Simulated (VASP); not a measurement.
# O (Pm-3m) in VASP: single point with PBE

Aim: the single point of O with PBE.

Program: VASP 6.6.1. These are calculated values, not measurements. Logs are shortened: lines on timing, memory, paths and dates and some standing lists are left out, and cuts for length are marked.

## Step 1: The cell of the first run

It takes space group Pm-3m (No. 221, cubic). The conventional cell has a = 1.998 Å, b = 1.998 Å, c = 1.998 Å, α = 90.00°, β = 90.00°, γ = 90.00°. Within 2.6 Å of O (site symmetry m-3m) lie 6 O at 2.00 Å.

## Step 2: Single point, PBE (7.98 Å³/atom)

Contents of POSCAR:

```
O
1.0
    1.9979535778      0.0000000000      0.0000000000
    0.0000000000      1.9979535778      0.0000000000
    0.0000000000      0.0000000000      1.9979535778
O
1
Direct
    0.0000000000      0.0000000000      0.0000000000
```

Contents of INCAR.step1:

```
  PREC = Accurate
  ENCUT = 520
  EDIFF = 1E-6
  ISMEAR = -1
  SIGMA = 0.1
  LREAL = F
  LASPH = T
  NELM = 120
  ALGO = Normal
  ISIF = 2
  LWAVE = F
  LCHARG = T
  GGA = PE
  NBANDS = 9
  GGA_COMPAT = F
  NEDOS = 2001
  LORBIT = 11
```

Contents of KPOINTS.step1:

```
regular mesh
0
Gamma
  18 18 18
```

Contents of INCAR.step2:

```
  PREC = Accurate
  ENCUT = 520
  EDIFF = 1E-6
  ISMEAR = -5
  SIGMA = 0.1
  LREAL = F
  LASPH = T
  NELM = 120
  ALGO = Normal
  ISIF = 2
  LWAVE = F
  LCHARG = F
  GGA = PE
  LORBIT = 11
  NBANDS = 9
  NEDOS = 2001
  ICHARG = 11
  GGA_COMPAT = F
```

Contents of KPOINTS.step2:

```
regular mesh
0
Gamma
  27 27 27
```

Potentials or basis: VASP PAW PBE potentials, release 64 (O).

Started as:

```bash
cat potpaw_PBE.64/O/POTCAR > POTCAR
cp INCAR.step1 INCAR
cp KPOINTS.step1 KPOINTS
mpirun -np 1 vasp_std > vasp.out
cp INCAR.step2 INCAR
cp KPOINTS.step2 KPOINTS
mpirun -np 1 vasp_std > vasp.out
```

OUTCAR:

```text
PREC = Accurate
   ENCUT = 520
   EDIFF = 1E-6
   ISMEAR = -5
   LREAL = F
   LASPH = T
   NELM = 120
   ISIF = 2
   GGA = PE
   LORBIT = 11
   ICHARG = 11

 ion  position               nearest neighbor table
   1  0.000  0.000  0.000-

  LATTYP: Found a simple cubic cell.
 ALAT       =     1.9979535778

  Lattice vectors:

 A1 = (   1.9979535778,   0.0000000000,   0.0000000000)
 A2 = (   0.0000000000,   1.9979535778,   0.0000000000)
 A3 = (   0.0000000000,   0.0000000000,   1.9979535778)

Analysis of symmetry for initial positions (statically):
=====================================================================
 Subroutine PRICEL returns:
 Original cell was already a primitive cell.

 Routine SETGRP: Setting up the symmetry group for a
 simple cubic supercell.

 Subroutine GETGRP returns: Found 48 space group operations
 (whereof 48 operations were pure point group operations)
 out of a pool of 48 trial point group operations.

The static configuration has the point symmetry O_h .

Analysis of symmetry for dynamics (positions and initial velocities):
=====================================================================
 Subroutine PRICEL returns:
 Original cell was already a primitive cell.

 Routine SETGRP: Setting up the symmetry group for a
 simple cubic supercell.

 Subroutine GETGRP returns: Found 48 space group operations
 (whereof 48 operations were pure point group operations)
 out of a pool of 48 trial point group operations.

The dynamic configuration has the point symmetry O_h .

 Subroutine INISYM returns: Found 48 space group operations
 (whereof 48 operations are pure point group operations),
 and found     1 'primitive' translations

----------------------------------------------------------------------------------------

                                     Primitive cell

  volume of cell :       7.9755

  direct lattice vectors                    reciprocal lattice vectors
     1.997953578  0.000000000  0.000000000     0.500512130  0.000000000  0.000000000
     0.000000000  1.997953578  0.000000000     0.000000000  0.500512130  0.000000000
     0.000000000  0.000000000  1.997953578     0.000000000  0.000000000  0.500512130

  length of vectors
     1.997953578  1.997953578  1.997953578     0.500512130  0.500512130  0.500512130

  position of ions in fractional coordinates (direct lattice)
     0.000000000  0.000000000  0.000000000

  ion indices of the primitive-cell ions
   primitive index   ion index
                 1           1

----------------------------------------------------------------------------------------

 KPOINTS: regular mesh

Automatic generation of k-mesh.
 Grid dimensions read from file:
 generate k-points for:   27   27   27

 Generating k-lattice:

  Cartesian coordinates                     Fractional coordinates (reciprocal lattice)
     0.018537486  0.000000000  0.000000000     0.037037037  0.000000000  0.000000000
     0.000000000  0.018537486  0.000000000     0.000000000  0.037037037  0.000000000
     0.000000000  0.000000000  0.018537486     0.000000000  0.000000000  0.037037037

  Length of vectors
     0.018537486  0.018537486  0.018537486

  Shift w.r.t. Gamma in fractional coordinates (k-lattice)
     0.000000000  0.000000000  0.000000000

 TETIRR: Found   9803 inequivalent tetrahedra from   118098

 Subroutine IBZKPT returns following result:
 ===========================================

 Found    560 irreducible k-points:

 Following reciprocal coordinates:
            Coordinates               Weight
  0.000000  0.000000  0.000000      1.000000
  0.037037  0.000000  0.000000      6.000000
  0.074074  0.000000  0.000000      6.000000
  0.111111  0.000000  0.000000      6.000000
  0.148148  0.000000  0.000000      6.000000
  0.185185  0.000000  0.000000      6.000000
[... 16 lines left out ...]
  0.333333  0.037037  0.000000     24.000000
  0.370370  0.037037  0.000000     24.000000
 [... further k-points ...]
   k-points           NKPTS =    560   k-points in BZ     NKDIM =    560   number of bands    NBANDS=      9
   number of dos      NEDOS =   2001   number of ions     NIONS =      1
   total plane-waves  NPLWV =   4096
   dimension x,y,z NGX =    16 NGY =   16 NGZ =   16
   dimension x,y,z NGXF=    32 NGYF=   32 NGZF=   32
   ions per type =               1
   NGX,Y,Z   is equivalent  to a cutoff of  13.31, 13.31, 13.31 a.u.
   NGXF,Y,Z  is equivalent  to a cutoff of  26.63, 26.63, 26.63 a.u.
 SYSTEM =  unknown system
   PREC   = accura    normal or accurate (medium, high low for compatibility)
   ISTART =      0    job   : 0-new  1-cont  2-samecut
   ICHARG =     11    charge: 1-file 2-atom 10-const
   ISPIN  =      1    spin polarized calculation?
   LNONCOLLINEAR =      F non collinear calculations
   LSORBIT =      F    spin-orbit coupling
   LASPH  =      T    aspherical Exc in radial PAW
   ENCUT  =  520.0 eV  38.22 Ry    6.18 a.u.   3.71  3.71  3.71*2*pi/ulx,y,z
   NELM   =    120;   NELMIN=  2; NELMDL=  0     # of ELM steps
   EDIFF  = 0.1E-05   stopping-criterion for ELM
   LREAL  =      F    real-space projection
   EDIFFG = 0.1E-04   stopping-criterion for IOM
   NSW    =      0    number of steps for IOM
   IBRION =     -1    ionic relax: 0-MD 1-quasi-New 2-CG
   NFREE  =      0    steps in history (QN), initial steepest desc. (CG)
   ISIF   =      2    stress and relaxation
   ISYM   =      2    0-nonsym 1-usesym 2-fastsym
   POTIM  = 0.5000    time-step for ionic-motion
   TEBEG  =    0.0;   TEEND  =   0.0 temperature during run
   PSTRESS=    0.0 pullay stress
   NELECT =       6.0000    total number of electrons
   NUPDOWN=      -1.0000    fix difference up-down
   EMIN   =  10.00;   EMAX   =-10.00  energy-range for DOS
   EFERMI =   0.00;   METHOD = LEGACY
   ISMEAR =    -5;   SIGMA  =   0.10  broadening in eV -4-tet -1-fermi 0-gaus
   EFERMI_NEDOS =   21; number of points for ismear=-14 and -15
   IALGO  =     38    algorithm
   IMIX   =      4    mixing-type and parameters
     AMIX     =   0.40;   BMIX     =  1.00
     AMIX_MAG =   1.60;   BMIX_MAG =  1.00
  volume/ion in A,a.u.               =       7.98        53.82
  Fermi-wavevector in a.u.,A,eV,Ry     =   1.488926  2.813663 30.162775  2.216901
  Thomas-Fermi vector in A             =   2.601899
   LORBIT       =     11    0 simple, 1 ext, 2 COOP (PROOUT), +10 PAW based schemes
   GGA     = PE    functional components
   LHFCALC =     F    Hartree Fock is set to
   AEXX    =    0.0000 exact exchange contribution
   IVDW    =     0    specifies the selected vdW correction
   LEPSILON=     F    determine dielectric tensor
   LRPA    =     F    only Hartree local field effects (RPA)
 non-spin polarized calculation
 Fermi weights with tetrahedron method with Bloechl corrections
  energy-cutoff  :      520.00
  volume of cell :        7.98
 maximum number of plane-waves:       228
 NGX is ok and might be reduce to    16

 number of electron       6.0000000 magnetization

 Free energy of the ion-electron system (eV)
  ---------------------------------------------------
  ext. energy  EPLUGINS =         0.00000000
  ---------------------------------------------------
  free energy    TOTEN  =        -3.12042873 eV

  energy without entropy =       -3.12042873  energy(sigma->0) =       -3.12042873

 E-fermi :   2.5414     XC(G=0): -11.8704

 val. band max:        2.6703672934   @ k =   0.2963   0.1481   0.1481
 cond. band min:       2.4654997367   @ k =   0.4074   0.1852   0.1852
 fundamental gap:     -0.2048675567
 Fermi energy:         2.5414353453

 k-point     1 :       0.0000    0.0000    0.0000
  band No.  band energies     occupation
      1     -19.5953      2.00000
      2       3.6096      0.00000
      3       3.6096      0.00000
      4       3.6096      0.00000
      5      18.4578      0.00000
      6      29.6033      0.00000
      7      29.6033      0.00000
      8      47.0426      0.00000
      9      47.0426      0.00000

 k-point     2 :       0.0370    0.0000    0.0000
  band No.  band energies     occupation
      1     -19.5633      2.00000
      2       3.4652      0.00000
      3       3.6218      0.00000
      4       3.6218      0.00000
      5      18.5219      0.00000
      6      29.6500      0.00000
      7      29.6803      0.00000
      8      46.9417      0.00000
      9      46.9821      0.00000

 k-point     3 :       0.0741    0.0000    0.0000
  band No.  band energies     occupation
      1     -19.4674      2.00000
      2       3.0489     -0.12544
      3       3.6579      0.00000
      4       3.6579      0.00000
      5      18.7060      0.00000
      6      29.7898      0.00000
      7      29.8920      0.00000
      8      46.6483      0.00000
      9      46.6676      0.00000

 k-point     4 :       0.1111    0.0000    0.0000
  band No.  band energies     occupation
      1     -19.3091      2.00000
      2       2.4035      1.53716
      3       3.7164      0.00000
      4       3.7164      0.00000
      5      18.9896      0.00000
      6      30.0220      0.00000
      7      30.1829      0.00000
      8      46.1786      0.00000
      9      46.2588      0.00000

 k-point     5 :       0.1481    0.0000    0.0000
  band No.  band energies     occupation
      1     -19.0908      2.00000
      2       1.5849      2.00000
      3       3.7948      0.00000
      4       3.7948      0.00000
      5      19.3505      0.00000
      6      30.3451      0.00000
      7      30.4751      0.00000
      8      45.5693      0.00000
      9      45.5699      0.00000

 k-point     6 :       0.1852    0.0000    0.0000
  band No.  band energies     occupation
      1     -18.8175      2.00000
      2       0.6502      2.00000
      3       3.8893      0.00000
      4       3.8893      0.00000
      5      19.7687      0.00000
      6      30.6755      0.00000
      7      30.7561      0.00000
      8      44.8513      0.00000
      9      44.8513      0.00000
[... 169 lines left out ...]
 k-point    21 :       0.2593    0.0370    0.0000
  band No.  band energies     occupation
      1     -18.1029      2.00000
      2      -1.3405      2.00000
      3       3.9809      0.00000
      4       4.1189      0.00000
      5      20.7556      0.00000
      6      30.5994      0.00000
      7      31.8640      0.00000
      8      42.9365      0.00000
      9      43.3101      0.00000

 k-point    22 :       0.2963    0.0370    0.0000
  band No.  band energies     occupation
      1     -17.7151      2.00000
      2      -2.3295      2.00000
      3       4.0973      0.00000
      4       4.2310      0.00000
      5      21.2707      0.00000
      6      30.2641      0.00000
      7      32.4949      0.00000
      8      42.1952      0.00000
      9      42.5668      0.00000

 k-point    23 :       0.3333    0.0370    0.0000
  band No.  band energies     occupation
      1     -17.3181      2.00000
      2      -3.2546      2.00000
      3       4.2077      0.00000
      4       4.3373      0.00000
      5      21.8022      0.00000
      6      29.7971      0.00000
      7      33.1771      0.00000
      8      41.4934      0.00000
      9      41.8933      0.00000

 k-point    24 :       0.3704    0.0370    0.0000
  band No.  band energies     occupation
      1     -16.9361      2.00000
      2      -4.0758      2.00000
      3       4.3055      0.00000
      4       4.4314      0.00000
      5      22.3326      0.00000
      6      29.2596      0.00000
      7      33.8845      0.00000
      8      40.8561      0.00000
      9      41.3203      0.00000

 [... further k-points ...]

------------------------ aborting loop because EDIFF is reached ----------------------------------------

  FORCE on cell =-STRESS in cart. coord.  units (eV):
  Direction    XX          YY          ZZ          XY          YZ          ZX
  --------------------------------------------------------------------------------------
  -------------------------------------------------------------------------------------
  Total       -0.0533139     -0.0533139     -0.0533139      0.0000000     -0.0000000     -0.0000000
  in kB      -10.7101403    -10.7101403    -10.7101403      0.0000000     -0.0000000     -0.0000000
  external PRESSURE =     -10.7101403 kB  Pullay stress =       0.0000000 kB

 VOLUME and BASIS-vectors are now :
 -----------------------------------------------------------------------------
  energy-cutoff  :      520.00
  volume of cell :        7.98
      direct lattice vectors                 reciprocal lattice vectors
     1.997953578  0.000000000  0.000000000     0.500512130  0.000000000  0.000000000
     0.000000000  1.997953578  0.000000000     0.000000000  0.500512130  0.000000000
     0.000000000  0.000000000  1.997953578     0.000000000  0.000000000  0.500512130

 POSITION                                       TOTAL-FORCE (eV/Angst)
 -----------------------------------------------------------------------------------
      0.00000      0.00000      0.00000         0.000000      0.000000      0.000000
 -----------------------------------------------------------------------------------
    total drift:                               -0.000000      0.000000     -0.000000

  FREE ENERGIE OF THE ION-ELECTRON SYSTEM (eV)
  ---------------------------------------------------
  free  energy   TOTEN  =        -3.1204287334 eV

  energy  without entropy=       -3.1204287334  energy(sigma->0) =       -3.12042873

 total charge

# of ion       s       p       d       tot
------------------------------------------
    1        1.670   2.929   0.000   4.599
```

It took 25 s on 1 thread of Intel Xeon 8481C, shared host; peak memory 0.15 GiB.

What came out:

- Valence electrons inside the program's atomic spheres: O 4.60
